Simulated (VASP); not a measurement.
PbO:

```
O Pb
1.0
     3.27041    0.00000    0.00000
     0.00000    3.27041    0.00000
     0.00000    0.00000    3.27041
O Pb
1 1
Direct
  0.50000 0.50000 0.50000
  0.00000 0.00000 0.00000
```

This cell differs from its parent crystal: Te replaced by O, lengths x 0.848, strained.

Base run:

- Program: VASP 6.6.1
- Functional: PBEsol
- Potentials or basis: VASP PAW PBE potentials, release 64 (O, Pb_d)
- Cutoff: 600 eV
- k mesh: 12 × 12 × 12
- Occupations: gaussian, width 0.02 eV
- Spin: no spin polarisation

Its results: band gap on the k mesh 0.16 eV (least direct gap 0.22 eV); pressure -8.8 GPa.

**Question.** The run is repeated on the same cell with these changes: k mesh from 12 × 12 × 12 to 6 × 6 × 6; occupations from gaussian, width 0.02 eV to gaussian, width 0.1 eV. What comes out?

**Answer.** Band gap on the k mesh 0.49 eV (least direct gap 0.69 eV); pressure -8.9 GPa.

Caveats: the cell stands under tension; the PAW data sets were made with another functional, which shifts forces and pressure a little; spin-orbit coupling is left out, which moves the levels of the heavy elements.

A k mesh can miss the band edges.

Cost: of two timed runs behind this (PBEsol single point; inputs of 2 atoms), the shorter took 31 s of wall time and the longer 2.1 min, on one MPI rank of AMD EPYC 7R13. Launch command: `mpirun -np 1 vasp_std > vasp.out`. The hosts were shared with other jobs, which can slow a run.
